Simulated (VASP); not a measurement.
# Zr3SiO8 (P1) in VASP: single point with PBEsol

Aim: the single point of Zr3SiO8 with PBEsol.

Everything below comes from runs of VASP 6.6.1. Logs are shortened: lines on timing, memory, paths and dates and some standing lists are left out, and cuts for length are marked.

**1. The cell of the first run**

The typed cell holds 12 atoms: a = 5.005 Å, b = 5.011 Å, c = 5.008 Å, α = 90.00°, β = 90.21°, γ = 90.01°.

**2. Single point, PBEsol**

File INCAR:

```
ALGO = Normal
EDIFF = 1E-6
ENCUT = 600
GGA = PS
GGA_COMPAT = False
ISIF = 2
ISMEAR = 0
LASPH = True
LCHARG = True
LELF = True
LREAL = False
LVHAR = True
LWAVE = False
NBANDS = 56
NELM = 120
PREC = Accurate
SIGMA = 0.1
```

File KPOINTS:

```
k-points
0
Gamma
  4 4 4
```

File POSCAR:

```
Zr3SiO8
1.0
    4.9878153660     -0.0003737300      0.4150360564
   -0.0003778729      5.0111015022     -0.0002446360
   -0.4339771985     -0.0001828411      4.9895832519
Si Zr O
1 3 8
Direct
    0.2499986436      0.4994952976      0.7499098619
    0.7500278016      1.0005251858      0.7500001295
    0.7500311533      0.5005137539      0.2500150864
    0.2500038417      0.0004705958      0.2499786874
    0.4438463677      0.6933720780      0.9438194977
    0.4438780709      0.3062823820      0.5563784462
    0.5540148372      0.1957513770      0.0540975844
    0.5539420419      0.8039494148      0.4459822341
   -0.0539087213      0.1958443911      0.4459359329
    0.9459397847      0.8040412189      0.0540559147
    1.0560454023      0.6934151186      0.5562045214
    0.0561807765      0.3063391867      0.9436221034
```

Potentials or basis: VASP PAW PBE potentials, release 64 (Si, Zr_sv, O).

Launch:

```
> cat potpaw_PBE.64/Si/POTCAR potpaw_PBE.64/Zr_sv/POTCAR potpaw_PBE.64/O/POTCAR > POTCAR
> mpirun -np 1 vasp_std > vasp.out
```

OUTCAR:

```text
EDIFF = 1E-6
   ENCUT = 600
   GGA = PS
   ISIF = 2
   ISMEAR = 0
   LASPH = True
   LREAL = False
   NELM = 120
   PREC = Accurate

 ion  position               nearest neighbor table
   1  0.250  0.499  0.750-   5 1.68  11 1.68   6 1.68  12 1.68
   2  0.750  0.001  0.750-  10 2.06   8 2.06   7 2.06   9 2.06  12 2.37   6 2.37  11 2.38   5 2.38
                             4 3.53   4 3.53   3 3.54   3 3.54   3 3.54   3 3.54   4 3.55   4 3.55
   3  0.750  0.501  0.250-  10 2.06   8 2.06   7 2.06   9 2.06  11 2.37   5 2.37   6 2.38  12 2.38
                             4 3.54   4 3.54   4 3.54   4 3.54   2 3.54   2 3.54   2 3.54   2 3.54
   4  0.250  0.000  0.250-  10 2.06   8 2.06   7 2.06   9 2.06   6 2.37  12 2.37   5 2.38  11 2.38
                             2 3.53   2 3.53   3 3.54   3 3.54   3 3.54   3 3.54   2 3.55   2 3.55
   5  0.444  0.693  0.944-   1 1.68   3 2.37   2 2.38   4 2.38
   6  0.444  0.306  0.556-   1 1.68   2 2.37   4 2.37   3 2.38
   7  0.554  0.196  0.054-   4 2.06   3 2.06   2 2.06
   8  0.554  0.804  0.446-   4 2.06   2 2.06   3 2.06
   9  0.946  0.196  0.446-   4 2.06   3 2.06   2 2.06
  10  0.946  0.804  0.054-   4 2.06   2 2.06   3 2.06
  11  0.056  0.693  0.556-   1 1.68   3 2.37   2 2.38   4 2.38
  12  0.056  0.306  0.944-   1 1.68   2 2.37   4 2.37   3 2.38

  LATTYP: Found a triclinic cell.
 ALAT       =     7.0673440721
 B/A-ratio  =     0.7086708366
 C/A-ratio  =     0.7090501709
 COS(alpha) =     0.0000786079
 COS(beta)  =     0.0001646743
 COS(gamma) =     0.7060225006

  Lattice vectors:

 A1 = (   4.5538381675,  -0.0005565711,   5.4046193083)
 A2 = (  -0.4339771985,  -0.0001828411,   4.9895832519)
 A3 = (   0.0003778729,  -5.0111015022,   0.0002446360)

Analysis of symmetry for initial positions (statically):
=====================================================================
 Subroutine PRICEL returns:
 Original cell was already a primitive cell.

 Routine SETGRP: Setting up the symmetry group for a
 triclinic supercell.

 Subroutine GETGRP returns: Found  1 space group operations
 (whereof  1 operations were pure point group operations)
 out of a pool of  2 trial point group operations.

The static configuration has the point symmetry C_1 .

Analysis of symmetry for dynamics (positions and initial velocities):
=====================================================================
 Subroutine PRICEL returns:
 Original cell was already a primitive cell.

 Routine SETGRP: Setting up the symmetry group for a
 triclinic supercell.

 Subroutine GETGRP returns: Found  1 space group operations
 (whereof  1 operations were pure point group operations)
 out of a pool of  2 trial point group operations.

The dynamic configuration has the point symmetry C_1 .

 Subroutine INISYM returns: Found  1 space group operations
 (whereof  1 operations are pure point group operations),
 and found     1 'primitive' translations

----------------------------------------------------------------------------------------

                                     Primitive cell

  volume of cell :     125.6145

  direct lattice vectors                    reciprocal lattice vectors
     4.987815366 -0.000373730  0.415036056     0.199048002  0.000015855  0.017312527
    -0.000377873  5.011101502 -0.000244636     0.000014241  0.199556925  0.000008551
    -0.433977198 -0.000182841  4.989583252    -0.016556913  0.000008465  0.198977475

  length of vectors
     5.005053166  5.011101522  5.008420636     0.199799477  0.199556926  0.199665138

  position of ions in fractional coordinates (direct lattice)
     0.249998644  0.499495298  0.749909862
     0.750027802  0.000525186  0.750000130
     0.750031153  0.500513754  0.250015086
     0.250003842  0.000470596  0.249978687
     0.443846368  0.693372078  0.943819498
     0.443878071  0.306282382  0.556378446
     0.554014837  0.195751377  0.054097584
     0.553942042  0.803949415  0.445982234
     0.946091279  0.195844391  0.445935933
     0.945939785  0.804041219  0.054055915
     0.056045402  0.693415119  0.556204521
     0.056180776  0.306339187  0.943622103

  ion indices of the primitive-cell ions
   primitive index   ion index
                 1           1
                 2           2
                 3           3
                 4           4
                 5           5
                 6           6
                 7           7
                 8           8
                 9           9
                10          10
                11          11
                12          12

----------------------------------------------------------------------------------------

 KPOINTS: k-points

Automatic generation of k-mesh.
 Grid dimensions read from file:
 generate k-points for:    4    4    4

 Generating k-lattice:

  Cartesian coordinates                     Fractional coordinates (reciprocal lattice)
     0.049762000  0.000003964  0.004328132     0.250000000  0.000000000  0.000000000
     0.000003560  0.049889231  0.000002138    -0.000000000  0.250000000  0.000000000
    -0.004139228  0.000002116  0.049744369     0.000000000  0.000000000  0.250000000

  Length of vectors
     0.049949869  0.049889231  0.049916284

  Shift w.r.t. Gamma in fractional coordinates (k-lattice)
     0.000000000  0.000000000  0.000000000

 Subroutine IBZKPT returns following result:
 ===========================================

 Found     36 irreducible k-points:

 Following reciprocal coordinates:
            Coordinates               Weight
  0.000000  0.000000  0.000000      1.000000
  0.250000 -0.000000  0.000000      2.000000
  0.500000 -0.000000  0.000000      1.000000
  0.000000  0.250000  0.000000      2.000000
  0.250000  0.250000  0.000000      2.000000
  0.500000  0.250000 -0.000000      2.000000
[... 16 lines left out ...]
  0.000000 -0.250000  0.250000      2.000000
  0.250000 -0.250000  0.250000      2.000000
 [... further k-points ...]
   k-points           NKPTS =     36   k-points in BZ     NKDIM =     36   number of bands    NBANDS=     56
   number of dos      NEDOS =    301   number of ions     NIONS =     12
   total plane-waves  NPLWV =  64000
   dimension x,y,z NGX =    40 NGY =   40 NGZ =   40
   dimension x,y,z NGXF=    80 NGYF=   80 NGZF=   80
   ions per type =               1   3   8
   NGX,Y,Z   is equivalent  to a cutoff of  13.29, 13.27, 13.28 a.u.
   NGXF,Y,Z  is equivalent  to a cutoff of  26.57, 26.54, 26.55 a.u.
 SYSTEM =  unknown system
   PREC   = accura    normal or accurate (medium, high low for compatibility)
   ISTART =      0    job   : 0-new  1-cont  2-samecut
   ICHARG =      2    charge: 1-file 2-atom 10-const
   ISPIN  =      1    spin polarized calculation?
   LNONCOLLINEAR =      F non collinear calculations
   LSORBIT =      F    spin-orbit coupling
   LASPH  =      T    aspherical Exc in radial PAW
   ENCUT  =  600.0 eV  44.10 Ry    6.64 a.u.  10.00 10.01 10.00*2*pi/ulx,y,z
   NELM   =    120;   NELMIN=  2; NELMDL= -5     # of ELM steps
   EDIFF  = 0.1E-05   stopping-criterion for ELM
   LREAL  =      F    real-space projection
   EDIFFG = 0.1E-04   stopping-criterion for IOM
   NSW    =      0    number of steps for IOM
   IBRION =     -1    ionic relax: 0-MD 1-quasi-New 2-CG
   NFREE  =      0    steps in history (QN), initial steepest desc. (CG)
   ISIF   =      2    stress and relaxation
   ISYM   =      2    0-nonsym 1-usesym 2-fastsym
   POTIM  = 0.5000    time-step for ionic-motion
   TEBEG  =    0.0;   TEEND  =   0.0 temperature during run
   PSTRESS=    0.0 pullay stress
   NELECT =      88.0000    total number of electrons
   NUPDOWN=      -1.0000    fix difference up-down
   EMIN   =  10.00;   EMAX   =-10.00  energy-range for DOS
   EFERMI =   0.00;   METHOD = LEGACY
   ISMEAR =     0;   SIGMA  =   0.10  broadening in eV -4-tet -1-fermi 0-gaus
   EFERMI_NEDOS =   21; number of points for ismear=-14 and -15
   IALGO  =     38    algorithm
   IMIX   =      4    mixing-type and parameters
     AMIX     =   0.40;   BMIX     =  1.00
     AMIX_MAG =   1.60;   BMIX_MAG =  1.00
  volume/ion in A,a.u.               =      10.47        70.64
  Fermi-wavevector in a.u.,A,eV,Ry     =   1.453971  2.747607 28.763159  2.114033
  Thomas-Fermi vector in A             =   2.571176
   LORBIT       =      0    0 simple, 1 ext, 2 COOP (PROOUT), +10 PAW based schemes
   GGA     = PS    functional components
   LHFCALC =     F    Hartree Fock is set to
   AEXX    =    0.0000 exact exchange contribution
   IVDW    =     0    specifies the selected vdW correction
   LEPSILON=     F    determine dielectric tensor
   LRPA    =     F    only Hartree local field effects (RPA)
 non-spin polarized calculation
 Gauss-broadening in eV      SIGMA  =   0.10
  energy-cutoff  :      600.00
  volume of cell :      125.61
 maximum number of plane-waves:      4224
   NGX = 19   NGY = 21   NGZ = 21

 number of electron      88.0000023 magnetization

 Free energy of the ion-electron system (eV)
  ---------------------------------------------------
  ext. energy  EPLUGINS =         0.00000000
  ---------------------------------------------------
  free energy    TOTEN  =      -114.63857535 eV

  energy without entropy =     -114.63857535  energy(sigma->0) =     -114.63857535

 E-fermi :   7.0101     XC(G=0): -11.9961

 val. band max:        6.4558012783   @ k =   0.0000   0.5000   0.0000
 cond. band min:      10.3754877034   @ k =   0.0000   0.0000   0.0000
 fundamental gap:      3.9196864251
 Fermi energy:         7.0100543454

 k-point     1 :       0.0000    0.0000    0.0000
  band No.  band energies     occupation
      1     -41.0062      2.00000
      2     -40.9458      2.00000
      3     -40.9420      2.00000
      4     -19.6417      2.00000
      5     -19.6357      2.00000
      6     -19.6294      2.00000
[... 1405 lines left out ...]
     55      13.5733      0.00000
     56      13.5844      0.00000

 [... further k-points ...]

------------------------ aborting loop because EDIFF is reached ----------------------------------------

  FORCE on cell =-STRESS in cart. coord.  units (eV):
  Direction    XX          YY          ZZ          XY          YZ          ZX
  --------------------------------------------------------------------------------------
  -------------------------------------------------------------------------------------
  Total        0.3246348      0.1534916      0.2907175      0.0087723      0.0047676      0.2696614
  in kB        4.1406254      1.9577428      3.7080203      0.1118877      0.0608091      3.4394557
  external PRESSURE =       3.2687961 kB  Pullay stress =       0.0000000 kB

 VOLUME and BASIS-vectors are now :
 -----------------------------------------------------------------------------
  energy-cutoff  :      600.00
  volume of cell :      125.61
      direct lattice vectors                 reciprocal lattice vectors
     4.987815366 -0.000373730  0.415036056     0.199048002  0.000015855  0.017312527
    -0.000377873  5.011101502 -0.000244636     0.000014241  0.199556925  0.000008551
    -0.433977198 -0.000182841  4.989583252    -0.016556913  0.000008465  0.198977475

 POSITION                                       TOTAL-FORCE (eV/Angst)
 -----------------------------------------------------------------------------------
      0.92131      2.50279      3.84537        -0.001186     -0.003043      0.003804
      3.41552      0.00221      4.05348        -0.002099     -0.000170     -0.001064
      3.63233      2.50780      1.55864        -0.002534      0.000598     -0.000607
      1.13849      0.00222      1.35105         0.002239     -0.000397      0.001073
      1.80397      3.47422      4.89331         0.036515      0.041316      0.038550
      1.97241      1.53454      2.96025         0.039386     -0.035860     -0.033996
      2.73977      0.98071      0.49981        -0.008356      0.010020     -0.013417
      2.56911      4.02838      2.45497        -0.009225     -0.009877      0.010761
      4.52533      0.98096      2.61765         0.006631      0.007396      0.013056
      4.69441      4.02877      0.66212         0.011725     -0.012128     -0.010805
      0.03790      3.47465      2.79832        -0.033202      0.039482     -0.039667
     -0.12941      1.53490      4.73152        -0.039893     -0.037336      0.032312
 -----------------------------------------------------------------------------------
    total drift:                                0.000004      0.000111      0.000016

  FREE ENERGIE OF THE ION-ELECTRON SYSTEM (eV)
  ---------------------------------------------------
  free  energy   TOTEN  =      -114.6385753485 eV

  energy  without entropy=     -114.6385753485  energy(sigma->0) =     -114.63857535
```

Run time: 4.8 min. Hardware: 1 thread of Oxide Virtual Turin-like, shared host; peak memory 0.36 GiB.

Results:

```yaml
Free_energy: -114.6386 eV
Pressure: 0.3 GPa
Largest_force: 0.067 eV/Å
Band_gap_on_the_k_mesh: 3.92 eV (least direct gap 3.96 eV)
```

Forces in eV/Å, atoms in the order of the input:
```
Si  -0.001 -0.003  0.004
Zr  -0.002  0.000 -0.001
Zr  -0.003  0.001 -0.001
Zr   0.002  0.000  0.001
O    0.037  0.041  0.039
O    0.039 -0.036 -0.034
O   -0.008  0.010 -0.013
O   -0.009 -0.010  0.011
O    0.007  0.007  0.013
O    0.012 -0.012 -0.011
O   -0.033  0.039 -0.040
O   -0.040 -0.037  0.032
```

Caveat: the PAW data sets were made with another functional, which shifts forces and pressure a little.
